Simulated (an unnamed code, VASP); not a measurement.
Pt in VASP and in the unnamed code

The input INCAR:

```
SYSTEM = Pt
ALGO = Fast
EDIFF = 1E-6
ENCUT = 520
GGA = CA
ISIF = 2
ISMEAR = 0
LASPH = .TRUE.
LCHARG = .FALSE.
LREAL = .FALSE.
LWAVE = .FALSE.
NBANDS = 28
NELM = 60
PREC = Accurate
SIGMA = 0.15
```

KPOINTS

```
k-points
0
G
  18 18 6
  0 0 0
```

POSCAR

```
Pt
1.0
    2.7082945870      0.0000000000      0.0000000000
   -1.3541472935      2.3454519133      0.0000000000
    0.0000000000      0.0000000000      9.3530207388
Pt
4
Direct
    0.6297512637      0.3555039008      0.3750000000
    0.6297512637      0.3555039008      0.8750000000
    0.3702487363      0.6444960992      0.1250000000
    0.3702487363      0.6444960992      0.6250000000
```

Input for the unnamed code:

```yaml
crystal:
  lattice:
    - [2.708294587, 0.0, 0.0]
    - [-1.3541472935, 2.3454519133, 0.0]
    - [0.0, 0.0, 9.3530207388]
  atoms:
    - { symbol: Pt, position: [0.6297512637, 0.3555039008, 0.375] }
    - { symbol: Pt, position: [0.6297512637, 0.3555039008, 0.875] }
    - { symbol: Pt, position: [0.3702487363, 0.6444960992, 0.125] }
    - { symbol: Pt, position: [0.3702487363, 0.6444960992, 0.625] }
basis:
  ecutwfc: 420
kpoints:
  mp_grid: { grid: [18, 18, 6] }
hamiltonian:
  xc: lda
  pseudopotentials: { kind: paw, paw: { folder: soft_1 } }
scf:
  occupations: { method: gaussian, width: 0.15 }
output:
  forces: true
  stress: true
  eigenvalues: true
```

Change from the starting cell: mode 1 frozen in at -0.130 Å and mode 2 at +0.052 Å (largest displacements).

Alike in both runs: task single point; functional LDA; k mesh 18 × 18 × 6; occupations gaussian, width 0.15 eV; no spin polarisation.

|  | VASP | unnamed code |
| --- | --- | --- |
| version | VASP 6.6.1 | unnamed code |
| potentials or method | VASP PAW LDA potentials, release 64 (Pt), cutoff 520 eV | scalar-relativistic, plane waves, PAW |
| valence electrons in the cell | 40 | 72 |

The unnamed code gave:

| Quantity | Value |
| --- | --- |
| gap on the k mesh at the Fermi level (eV) | none |
| pressure (GPa) | 1.3 |
| traceless stress, the component that is largest in VASP (GPa) | 2.59 |
| rms of the force components (eV/Å) | 0.140 |

Which values does VASP return?

gap on the k mesh at the Fermi level (eV): none; pressure (GPa): 2.1; traceless stress, the component that is largest in VASP (GPa): 2.31; rms of the force components (eV/Å): 0.144.

LDA's correlation is that of Perdew and Zunger in VASP and of Perdew and Wang (1992) in the unnamed code. Atom by atom the forces differ by 0.004 eV/Å (rms over components). A gap of «none» marks a metal or a gap that the smearing closes. VASP's potentials hold 40 valence electrons a cell and the unnamed code's 72, so a difference there can come from the potentials and not from the codes.

Spin-orbit coupling is off throughout.

How long it took:

|  | VASP | unnamed code |
| --- | --- | --- |
| wall time | not given | 18 s |
| run on | 1 core | 4 threads |
| processor | AMD EPYC 9R45 (Zen 5) | Arm Neoverse V1 |
| launch command | `mpirun -np 1 vasp_std > vasp.out` | `dft run input.yaml --threads 4 --pin off --max-ram 8192MiB --backend cpu --events-out ev --progress --plain --runs-dir out` |

Each run was timed once on a host shared with other jobs, which can slow it. A run may also have computed things that aren't shown. The unnamed code was a development build.
